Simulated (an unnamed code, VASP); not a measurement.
Two plane-wave programs on GaN

File POSCAR:

```
GaN
1.0
    3.2276996554      0.0000000000      0.0000000000
   -1.6138498277      2.7952698973      0.0000000000
    0.0000000000      0.0000000000      5.2434900000
Ga N
2 2
Direct
    0.3333333333      0.6666666667      0.0000000000
    0.6666666667      0.3333333333      0.5000000000
    0.3333333333      0.6666666667      0.3750000000
    0.6666666667      0.3333333333      0.8750000000
```

Contents of INCAR.step1:

```
SYSTEM = GaN
ALGO     = Normal         ! electronic algorithm
EDIFF    = 1E-5           ! SCF threshold, eV
ENCUT    = 1460           ! plane-wave cutoff, eV
GGA      = PE             ! functional
GGA_COMPAT= .FALSE.      
ISMEAR   = 0              ! smearing method
LASPH    = .TRUE.         ! aspherical terms in the spheres
LCHARG   = .FALSE.        ! write CHGCAR
LREAL    = .FALSE.        ! projectors in reciprocal space
LWAVE    = .TRUE.         ! write WAVECAR
NBANDS   = 26             ! bands
NELM     = 120            ! most SCF steps
PREC     = Accurate       ! precision mode
SIGMA    = 0.05           ! smearing width, eV
```

The input INCAR.step2:

```
SYSTEM = GaN
ALGO     = Normal         ! electronic algorithm
EDIFF    = 1E-6           ! SCF threshold, eV
ENCUT    = 1460           ! plane-wave cutoff, eV
GGA_COMPAT= .FALSE.      
ISIF     = 2              ! what is computed and relaxed
ISMEAR   = 0              ! smearing method
ISTART   = 1            
LASPH    = .TRUE.         ! aspherical terms in the spheres
LCHARG   = .FALSE.        ! write CHGCAR
LMIXTAU  = .TRUE.       
LREAL    = .FALSE.        ! projectors in reciprocal space
LWAVE    = .FALSE.        ! write WAVECAR
METAGGA  = R2SCAN         ! meta-GGA
NBANDS   = 26             ! bands
NELM     = 120            ! most SCF steps
PREC     = Accurate       ! precision mode
SIGMA    = 0.05           ! smearing width, eV
```

File KPOINTS:

```
k-points
0
G
  12 12 6
  0 0 0
```

Input for the unnamed code:

```yaml
crystal:
  lattice:
    - [3.2276996554, 0.0, 0.0]
    - [-1.6138498277, 2.7952698973, 0.0]
    - [0.0, 0.0, 5.24349]
  atoms:
    - { symbol: Ga, position: [0.3333333333, 0.6666666667, 0.0] }
    - { symbol: Ga, position: [0.6666666667, 0.3333333333, 0.5] }
    - { symbol: "N", position: [0.3333333333, 0.6666666667, 0.375] }
    - { symbol: "N", position: [0.6666666667, 0.3333333333, 0.875] }
basis:
  ecutwfc: 500
kpoints:
  mp_grid: { grid: [12, 12, 6] }
hamiltonian:
  xc: r2scan
scf:
  occupations: { method: gaussian, width: 0.05 }
output:
  forces: true
  stress: true
  eigenvalues: true
```

Change from the starting cell: strain +0.015 along x and y, +0.015 along z, atoms carried along.

Alike in both runs: task single point; functional r2SCAN; k mesh 12 × 12 × 6; occupations gaussian, width 0.05 eV; no spin polarisation.

```csv
,VASP,unnamed code
version,VASP 6.6.1,unnamed code
potentials or method,"VASP PAW PBE potentials, release 64 (Ga_d, N_h)","scalar-relativistic, plane waves, PAW"
plane-wave cutoff (eV),1460,500
valence electrons in the cell,36,36
```

The unnamed code gave:

* gap on the k mesh at the Fermi level (eV): 2.07
* least direct gap on the mesh (eV): 2.07
* pressure (GPa): -7.1
* traceless stress, the component that is largest in VASP (GPa): 1.12
* rms of the force components (eV/Å): 0.074

Question: Which values does VASP return?

Answer: gap on the k mesh at the Fermi level (eV): 2.06; least direct gap on the mesh (eV): 2.06; pressure (GPa): -6.2; traceless stress, the component that is largest in VASP (GPa): 1.16; rms of the force components (eV/Å): 0.075.

VASP's potentials were made for PBE, not for r2SCAN. Atom by atom the forces differ by 0.000 eV/Å (rms over components).

Run times:

- unnamed code: 12 s of wall time on 1 thread of an Intel Xeon at 2.7 GHz, started by `dft run input.yaml --threads 1 --pin off --max-ram 2560MiB --backend cpu --events-out ev --progress --plain --runs-dir out`.

Each run was timed once on a host shared with other jobs, which can slow it. A run may also have computed things that aren't shown. The unnamed code was a development build.
